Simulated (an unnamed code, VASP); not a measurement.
**Mg16O15 in VASP and in the unnamed code**

```xyz
31
Lattice="-4.2544 4.2544 4.2544 4.2544 -4.2544 4.2544 4.2544 4.2544 -4.2544" Properties=species:S:1:pos:R:3 pbc="T T T"
Mg    0.0019   -0.0012    0.0009
Mg    4.2571    2.1266   -2.1257
Mg    4.2562   -0.0007    0.0011
Mg    4.2562   -2.1280    2.1287
Mg    2.1297    4.2542   -2.1259
Mg    2.1289    2.1272   -0.0312
Mg    2.1287   -0.0342    2.1280
Mg    2.1296   -2.1271    4.2556
Mg    0.0024    4.2545    0.0010
Mg   -0.0295    2.1265    2.1278
Mg    0.0015    0.0000    4.2559
Mg    4.2913    2.1267    2.1275
Mg   -2.1249    4.2540    2.1290
Mg   -2.1250    2.1271    4.2550
Mg    2.1289    4.2874    2.1276
Mg    2.1283    2.1267    4.2910
O     2.1288    2.1263   -2.1254
O     2.1288    0.0013    0.0035
O     2.1291   -2.1282    2.1277
O     6.3837   -0.0037   -0.0015
O     0.0042    2.1263    0.0031
O     0.0047    0.0018    2.1279
O     4.2536    2.1261    0.0035
O     4.2534    0.0021    2.1277
O    -2.1246    2.1267    2.1280
O     2.1286    4.2524    0.0029
O     2.1290    0.0031    4.2526
O    -0.0014    6.3816   -0.0023
O     0.0044    4.2515    2.1277
O     0.0049    2.1261    4.2525
O    -0.0004   -0.0040    6.3820
```

Alike in both runs: functional PBE; k mesh 1 × 1 × 1; occupations fermi-dirac, width 0.01 eV; no spin polarisation.

The unnamed code relaxed the structure, and its values are those at the end. VASP's run is a single point on that final structure, the one shown.

```csv
,VASP,unnamed code
version,VASP 6.6.1,unnamed code
potentials or method,"VASP PAW PBE potentials, release 64 (Mg, O), cutoff 520 eV",plane-wave PAW DFT
valence electrons in the cell,122,250
```

The unnamed code gave:

* rms of the force components (eV/Å): 0.005

**Question.** Which values does VASP return?

**Answer.** rms of the force components (eV/Å): 0.006.

With one functional, cell and mesh, what is left measures potentials, basis and numerics. VASP's potentials hold 122 valence electrons a cell and the unnamed code's 250, so a difference there can come from the potentials and not from the codes.

Time and hardware:

- unnamed code: 2.6 s of wall time on 8 threads of an Intel Xeon 6975P-C (Granite Rapids), started by `dft run input.yaml --threads 8 --pin off --max-ram 19783MiB --backend cpu --events-out ev --progress --plain --runs-dir out`.

Each run was timed once on a host shared with other jobs, which can slow it. The unnamed code's time covers its whole relaxation, of 4 steps. The unnamed code was a development build. These times show the scale of the cost.
